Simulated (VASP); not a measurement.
Write the native input for VASP 6.6.1 that does the following.

```
Task                   : single point
Functional             : PBE
Potentials or basis    : VASP PAW PBE potentials, release 64 (Si, Mo_sv)
Cutoff                 : 500 eV
k mesh                 : 3 × 3 × 3
Occupations            : gaussian, width 0.2 eV
Spin                   : no spin polarisation
Dipole correction      : no
Further INCAR settings : ALGO = Normal; EDIFF = 1e-06; NBANDS = 33
```

The structure of Si5Mo2 lies in POSCAR:

```
Si5Mo2
1.0
    4.6380093549     -3.5946247427      0.0000000000
    4.6380093549      3.5946247427      0.0000000000
    0.0000000000      0.0000000000      4.5342161991
Si Mo
5 2
Direct
    0.5000000000      0.5000000000      0.5000000000
    0.8348635906      0.1651364094      0.0000000000
    0.1651364094      0.8348635906      0.0000000000
    0.7418483448      0.7418483448      0.5000000000
    0.2581516552      0.2581516552      0.5000000000
    0.5000000000      0.5000000000      0.0000000000
    0.0000000000      0.0000000000      0.5000000000
```

The cell was generated, and may not be a known phase.

The input as run:

INCAR

```
PREC = Accurate
ENCUT = 500
EDIFF = 1E-6
ISMEAR = 0
SIGMA = 0.2
LREAL = F
LASPH = T
NELM = 120
ALGO = Normal
ISIF = 2
LWAVE = F
LCHARG = F
GGA = PE
NBANDS = 33
GGA_COMPAT = F
```

KPOINTS

```
regular mesh
0
Gamma
  3 3 3
```

Potentials or basis: VASP PAW PBE potentials, release 64 (Si, Mo_sv).

The run is started by

```console
$ cat potpaw_PBE.64/Si/POTCAR potpaw_PBE.64/Mo_sv/POTCAR > POTCAR
$ mpirun -np 1 vasp_std > vasp.out
```

Results of the run:

```json
{
 "Pressure": "0.0 GPa",
 "Largest force": "0.020 eV/Å",
 "Band gap on the k mesh": "zero (bands 24 and 25 overlap by 0.16 eV)"
}
```

Caveat: the k points lie up to 0.46 Å⁻¹ apart.

It took 35 s on 1 thread of Intel Xeon 8481C (shared host), peak memory 0.27 GiB.
